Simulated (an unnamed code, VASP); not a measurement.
# Rh: VASP beside the unnamed code

```xyz
2
Lattice="2.7310 0.0000 0.0000 -1.3655 2.3651 0.0000 0.0000 0.0000 4.4285" Properties=species:S:1:pos:R:3 pbc="T T T"
Rh    1.3655    0.7884    3.3214
Rh    0.0000    1.5767    1.1071
```

Alike in both runs: task relaxation of cell and atoms; functional LDA; k mesh 11 × 11 × 6; occupations fermi-dirac, width 0.15 eV; no spin polarisation.

```csv
,VASP,unnamed code
version,VASP 6.6.1,unnamed code
potentials or method,"VASP PAW LDA potentials, release 64 (Rh_pv), cutoff 600 eV","plane waves, PAW"
valence electrons in the cell,30,34
```

```tsv
	VASP	unnamed code	unnamed code less VASP
relaxed volume (Å³/atom)	13.35	13.32	-0.030
relaxed length of the cell vector where the two differ most in proportion (Å)	4.311	4.307	-0.0041
```

LDA's correlation is that of Perdew and Zunger in VASP and of Perdew and Wang (1992) in the unnamed code. VASP's potentials hold 30 valence electrons a cell and the unnamed code's 34, so a difference there can come from the potentials and not from the codes. The unnamed code's warnings: structure snapped to symmetry.
